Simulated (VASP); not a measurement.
**Li2Cd: relaxation of cell and atoms with PBE**

The system is Li2Cd.

```xyz
6
Lattice="0.0000 3.9100 3.9100 3.9100 0.0000 3.9100 3.9100 3.9100 0.0000" Properties=species:S:1:pos:R:3 pbc="T T T"
Li    4.8875    4.8875    4.8875
Li    4.8875    2.9325    2.9325
Li    2.9325    2.9325    4.8875
Li    2.9325    4.8875    2.9325
Cd    0.0000    0.0000    0.0000
Cd    1.9550    1.9550    1.9550
```

The cell was generated, and may not be a known phase.

```yaml
Program: VASP 6.6.1
Task: relaxation of cell and atoms
Functional: PBE
Potentials_or_basis: VASP PAW PBE potentials, release 64 (Li_sv, Cd)
Cutoff: 600 eV
k_mesh: 8 × 8 × 8
Occupations: gaussian, width 0.1 eV
Spin: no spin polarisation
Dipole_correction: no
Further_INCAR_settings: ALGO = Fast; EDIFF = 1e-06; IBRION = 2; EDIFFG = -0.01; NSW = 100; ISIF = 3
```

```
Relaxed volume                        : 17.84 Å³/atom
Relaxed cell                          : a = 5.329 Å, b = 5.329 Å, c = 5.329 Å, α = 60.00°, β = 60.00°, γ = 60.00°
Space group after relaxing (to 0.1 Å) : Fd-3m (No. 227)
Energy gained by relaxing             : 14.2 meV/atom
Ionic steps                           : 4
Pressure after relaxing               : 0.0 GPa
Band gap on the k mesh                : zero (bands 18 and 19 overlap by 1.23 eV)
```

Step by step:
| step | energy change (eV) | largest force (eV/Å) | pressure (GPa) | volume (Å³) |
| --- | --- | --- | --- | --- |
| 1 | 0.0000 | 0.0000 | -1.99 | 119.55 |
| 2 | -0.0460 | 0.0000 | -1.45 | 115.32 |
| 3 | -0.0831 | 0.0000 | -0.38 | 109.07 |
| 4 | -0.0854 | 0.0000 | 0.03 | 107.03 |

Final structure:
```xyz
6
Lattice="0.0000 3.7684 3.7684 3.7684 0.0000 3.7684 3.7684 3.7684 0.0000" Properties=species:S:1:pos:R:3 pbc="T T T"
Li    4.7105    4.7105    4.7105
Li    4.7105    2.8263    2.8263
Li    2.8263    2.8263    4.7105
Li    2.8263    4.7105    2.8263
Cd    0.0000    0.0000    0.0000
Cd    1.8842    1.8842    1.8842
```

Levels at points of the mesh, in eV from the Fermi level:
```csv
k point,band 16,band 17,band 18,band 19,band 20,band 21
"(0.00, 0.00, 0.00)",-0.23,0.84,0.84,0.84,2.13,2.13
"(0.50, 0.00, 0.00)",-3.58,0.00,0.00,0.33,0.97,2.10
"(0.50, 0.50, 0.00)",-3.99,-1.15,-1.15,-0.40,-0.40,5.67
```

It took 28 min on 1 thread of Intel(R) Xeon(R) Platinum 8259CL CPU @ 2.50GHz (Skylake/Cascade Lake), with other jobs on the host, peak memory 0.38 GiB.

Caveat: the cutoff is under 1.25 times the usual one of these potentials, so pressure, stress and relaxed cells hold a basis-set (Pulay) error.
